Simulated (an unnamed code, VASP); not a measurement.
# B: VASP beside the unnamed code

```
B
1.0
     2.11518    0.00000    0.00000
    -1.05759    1.83180    0.00000
     0.00000    0.00000    6.20923
B
4
Direct
  0.00000 0.00000 0.00000
  0.00000 0.00000 0.50000
  0.33333 0.66667 0.75000
  0.66667 0.33333 0.25000
```

Alike in both runs: functional PBE; k mesh 9 × 9 × 4; occupations gaussian, width 0.1 eV; no spin polarisation.

The unnamed code relaxed the structure, and its values are those at the end. VASP's run is a single point on that final structure, the one shown.

|  | VASP | unnamed code |
| --- | --- | --- |
| version | VASP 6.6.1 | unnamed code |
| potentials or method | VASP PAW PBE potentials, release 64 (B) | scalar-relativistic, plane waves, PAW |
| plane-wave cutoff (eV) | 520 | 420 |
| valence electrons in the cell | 12 | 12 |

|  | VASP | unnamed code | unnamed code less VASP |
| --- | --- | --- | --- |
| gap on the k mesh at the Fermi level (eV) | none | none | - |
| pressure (GPa) | -0.4 | -0.3 | +0.04 |

A gap of «none» marks a metal or a gap that the smearing closes.

The k mesh is coarse, so the values compare programs but aren't converged.
